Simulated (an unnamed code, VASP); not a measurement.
One calculation of HfBBr4, two programs

Contents of INCAR:

```
SYSTEM = HfBBr4
  ALGO = Normal
  EDIFF = 1E-6
  ENCUT = 520
  GGA = PE
  ISIF = 2
  ISMEAR = 0
  LASPH = .True.
  LCHARG = .False.
  LREAL = .False.
  LWAVE = .False.
  NBANDS = 30
  NELM = 80
  PREC = Accurate
  SIGMA = 0.1
```

File KPOINTS:

```
k-points
0
Gamma
  8 8 6
  0 0 0
```

Contents of POSCAR:

```
HfBBr4
1.0
    4.7015236646      0.0000000000      0.0000000000
    0.0000000000      4.7015236646      0.0000000000
    0.0000000000      0.0000000000      6.8495311080
Hf B Br
1 1 4
Direct
    0.0000000000      0.0000000000      0.0000000000
    0.5000000000      0.5000000000      0.5000000000
    0.5000000000      0.0000000000      0.2367697949
    0.0000000000      0.5000000000      0.7632302051
    0.5000000000      0.0000000000      0.7632302051
    0.0000000000      0.5000000000      0.2367697949
```

Input for the unnamed code:

```yaml
crystal:
  lattice:
    - [4.7015236646, 0.0, 0.0]
    - [0.0, 4.7015236646, 0.0]
    - [0.0, 0.0, 6.849531108]
  atoms:
    - { symbol: Hf, position: [0.0, 0.0, 0.0] }
    - { symbol: B, position: [0.5, 0.5, 0.5] }
    - { symbol: Br, position: [0.5, 0.0, 0.2367697949] }
    - { symbol: Br, position: [0.0, 0.5, 0.7632302051] }
    - { symbol: Br, position: [0.5, 0.0, 0.7632302051] }
    - { symbol: Br, position: [0.0, 0.5, 0.2367697949] }
basis:
  ecutwfc: 420
kpoints:
  mp_grid: { grid: [8, 8, 6] }
  band_path:
    path:
      - [[0.0, 0.0, 0.0], [0.0, 0.5, 0.0], [0.5, 0.5, 0.0], [0.0, 0.0, 0.0], [0.0, 0.0, 0.5], [0.0, 0.5, 0.5], [0.5, 0.5, 0.5], [0.0, 0.0, 0.5]]
      - [[0.0, 0.5, 0.0], [0.0, 0.5, 0.5]]
      - [[0.5, 0.5, 0.0], [0.5, 0.5, 0.5]]
    npoints: 14
hamiltonian:
  xc: pbe
scf:
  occupations: { method: gaussian, width: 0.1 }
  n_extra_bands: 15
output:
  forces: true
  stress: true
  eigenvalues: true
  populations: true
  dos: { projected: true, de: 0.02, nscf_kmesh: { grid: [10, 10, 8] } }
  bader: true
  write_density: true
  write_potential: true
  elf: true
  volumetric_format: npy
```

Alike in both runs: task single point; functional PBE; k mesh 8 × 8 × 6; occupations gaussian, width 0.1 eV; no spin polarisation.

```csv
,VASP,unnamed code
version,VASP 6.6.1,unnamed code
potentials or method,"VASP PAW PBE potentials, release 64 (Hf_pv, B, Br)","scalar-relativistic, plane waves, PAW"
plane-wave cutoff (eV),520,420
valence electrons in the cell,41,57
```

|  | VASP | unnamed code | unnamed code less VASP |
| --- | --- | --- | --- |
| gap on the k mesh at the Fermi level (eV) | none | none | - |
| pressure (GPa) | -0.2 | 0.0 | +0.22 |
| rms of the force components (eV/Å) | 0.014 | 0.000 | -0.0136 |

Atom by atom the forces differ by 0.014 eV/Å (rms over components). A gap of «none» marks a metal or a gap that the smearing closes. VASP's potentials hold 41 valence electrons a cell and the unnamed code's 57, so a difference there can come from the potentials and not from the codes.

Neither program's run includes spin-orbit coupling.

Time and hardware:

|  | unnamed code | VASP |
| --- | --- | --- |
| wall time | 96 s | not given |
| run on | 1 thread | 1 core |
| processor | Arm Neoverse V1 | Intel Xeon Platinum 8488C (Sapphire Rapids) |
| launch command | `dft run input.yaml --threads 1 --pin off --max-ram 2048MiB --backend cpu --events-out ev --progress --plain --runs-dir out` | `mpirun -np 1 vasp_std > vasp.out` |

Each time is that of a single run on a host shared with other jobs, which can slow it. A run may also have computed things that aren't shown. The unnamed code was a development build.
